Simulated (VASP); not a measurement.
Input of a VASP 6.6.1 run:

INCAR

```
SYSTEM = MgSe
  PREC = Accurate
  ENCUT = 600
  EDIFF = 1E-6
  ISMEAR = 0
  SIGMA = 0.02
  LREAL = .FALSE.
  LASPH = .TRUE.
  NELM = 120
  ALGO = Normal
  ISIF = 2
  LWAVE = .FALSE.
  LCHARG = .FALSE.
  GGA = PS
  NBANDS = 11
  GGA_COMPAT = .FALSE.
```

The input KPOINTS:

```
Automatic mesh
0
G
  8 8 8
  0 0 0
```

The input POSCAR:

```
MgSe
1.0
    0.0000000000      2.9684194692      2.9684194692
    2.9684194692      0.0000000000      2.9684194692
    2.9684194692      2.9684194692      0.0000000000
Mg Se
1 1
Direct
    0.0000000000      0.0000000000      0.0000000000
    0.2500000000      0.2500000000      0.2500000000
```

Potentials or basis: VASP PAW PBE potentials, release 64 (Mg, Se).

The run is started by

```console
$ cat potpaw_PBE.64/Mg/POTCAR potpaw_PBE.64/Se/POTCAR > POTCAR
$ mpirun -np 1 vasp_std > vasp.out
```

Q: Predict the band gap on the k mesh.

A: 2.52 eV, direct.

Q: Estimate the pressure.

A: 0.0 GPa.

Caveat: the PAW data sets were made with another functional, which shifts forces and pressure a little.

Cost: the PBEsol single point behind this (2 atoms in its input) took 20 s on one MPI rank of Intel Xeon Platinum 8375C (Ice Lake). The host was shared with other jobs.
